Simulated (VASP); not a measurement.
A run of VASP 6.6.1 is set up as follows.

INCAR

```
PREC = Accurate ; ENCUT = 520
EDIFF = 1E-6 ; ISMEAR = 0
SIGMA = 0.1 ; LREAL = F
LASPH = T ; NELM = 100
ALGO = Fast ; ISIF = 2
LWAVE = F ; LCHARG = T
GGA = PE ; LELF = T
LVHAR = T ; NBANDS = 7
```

File KPOINTS:

```
regular mesh
0
Gamma
  22 22 22
```

POSCAR

```
Mg
1.0
    0.0000000000      2.5948567000      2.5948457070
    1.7051839915      0.0000000000      2.5948457070
    1.7051839915      2.5948567000      0.0000000000
Mg
1
Direct
    0.0000000000      0.0000000000      0.0000000000
```

Potentials or basis: VASP PAW PBE potentials, release 64 (Mg).

Command:

```console
$ cat potpaw_PBE.64/Mg/POTCAR > POTCAR
$ mpirun -np 1 vasp_std > vasp.out
```

(1) Predict the pressure.

(2) Estimate the band gap on the k mesh.

## Answers

(1) -0.1 GPa.

(2) zero (bands 1 and 2 overlap by 4.56 eV).

Cost: the PBE single point behind this took 3.2 min (wall time) on one MPI rank of virtual AMD Turin. The host was shared with other jobs.
